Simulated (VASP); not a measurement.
The system is Si4B.

```
Si B
1.0
     4.01984    0.00000    0.00000
    -2.00992    3.48128    0.00000
     0.00000    0.00000    5.94423
Si B
4 1
Direct
  0.00000 0.00000 0.17869
  0.00000 0.00000 0.82131
  0.33333 0.66667 0.00000
  0.66667 0.33333 0.00000
  0.00000 0.00000 0.50000
```

The cell was generated, and may not be a known phase.

```yaml
Program: VASP 6.6.1
Task: relaxation of cell and atoms
Functional: PBE
Potentials_or_basis: VASP PAW PBE potentials, release 64 (Si, B)
Cutoff: 600 eV
k_mesh: 6 × 6 × 4
Occupations: gaussian, width 0.1 eV
Spin: no spin polarisation
```

At the start: pressure 14.6 GPa; volume 16.64 Å³/atom.

Question: How do energy, volume and symmetry change on relaxing?

Answer: Over 9 steps the energy falls by 243.5 meV/atom and the volume is 18.74 Å³/atom (+12.6 %); space group P6/mmm (No. 191, to 0.1 Å) before and after.

The path:
```
step  energy change (eV)  largest force (eV/Å)  pressure (GPa)  volume (Å³)
   1              0.0000                5.1109           14.65        83.18
   2             -0.9423                1.5093           -3.15       102.80
   3             -1.1286                0.1904            0.40        95.01
   4             -1.1297                0.3315           -0.15        95.79
   5             -1.1934                0.4445           -1.96        96.33
   6             -1.1950                0.3643           -1.77        96.26
   7             -1.2170                0.0677           -0.13        93.76
   8             -1.2170                0.0663           -0.12        93.75
   9             -1.2173                0.0264            0.05        93.69
```

Final structure:
```yaml
crystal:
  lattice:
    - [4.07104, 0.00000, 0.00000]
    - [-2.03552, 3.52563, 0.00000]
    - [0.00000, 0.00000, 6.52785]
  atoms:
    - { symbol: Si, position: [0.00000, 0.00000, 0.20928] }
    - { symbol: Si, position: [0.00000, 0.00000, 0.79072] }
    - { symbol: Si, position: [0.33333, 0.66667, 0.00000] }
    - { symbol: Si, position: [0.66667, 0.33333, 0.00000] }
    - { symbol: B, position: [0.00000, 0.00000, 0.50000] }
```

Caveat: an odd number of electrons without spin polarisation forces a metal; a magnetic or distorted state may lie lower.

The PBE cell relaxation behind this (5 atoms in its input) took 2.6 min (wall time) on one MPI rank of Intel Xeon 8259CL. Command: `mpirun -np 1 vasp_std > vasp.out`. The host was shared with other jobs, which can slow a run.
